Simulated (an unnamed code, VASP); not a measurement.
## BiN in VASP and in the unnamed code

```
Bi N
1.0
     3.84741    0.00000    0.00000
     0.00000    3.46858    0.00000
     0.00000    0.00000    3.41338
Bi N
1 1
Direct
  0.50000 0.00000 0.18284
  0.50000 0.50000 0.75777
```

Alike in both runs: functional PBE; k mesh 5 × 4 × 3; occupations gaussian, width 0.15 eV; no spin polarisation.

The unnamed code relaxed the structure, and its values are those at the end. VASP's run is a single point on that final structure, the one shown.

|  | VASP | unnamed code |
| --- | --- | --- |
| version | VASP 6.6.1 | unnamed code |
| potentials or method | VASP PAW PBE potentials, release 64 (Bi_d, N), cutoff 600 eV | scalar-relativistic, plane waves, PAW |
| valence electrons in the cell | 20 | 20 |

|  | VASP | unnamed code | unnamed code less VASP |
| --- | --- | --- | --- |
| gap on the k mesh at the Fermi level (eV) | none | none | - |
| pressure (GPa) | -0.1 | -0.1 | -0.03 |
| rms of the force components (eV/Å) | 0.010 | 0.024 | +0.0137 |

A gap of «none» marks a metal or a gap that the smearing closes. The functional is the same, so the differences come from potentials, cutoffs and numerics.

The k mesh is coarse, so the values compare programs but aren't converged. Spin-orbit coupling is off throughout.

Time and hardware:

- unnamed code: 24 s of wall time on 1 thread of an Arm Neoverse V1, started by `dft run input.yaml --threads 1 --pin off --max-ram 2560MiB --backend cpu --events-out ev --progress --plain --runs-dir out`.

Each time is that of a single run on a shared host, so it is rough. The unnamed code's time covers its whole relaxation, of 15 steps. The unnamed code was a development build. These times show the scale of the cost.
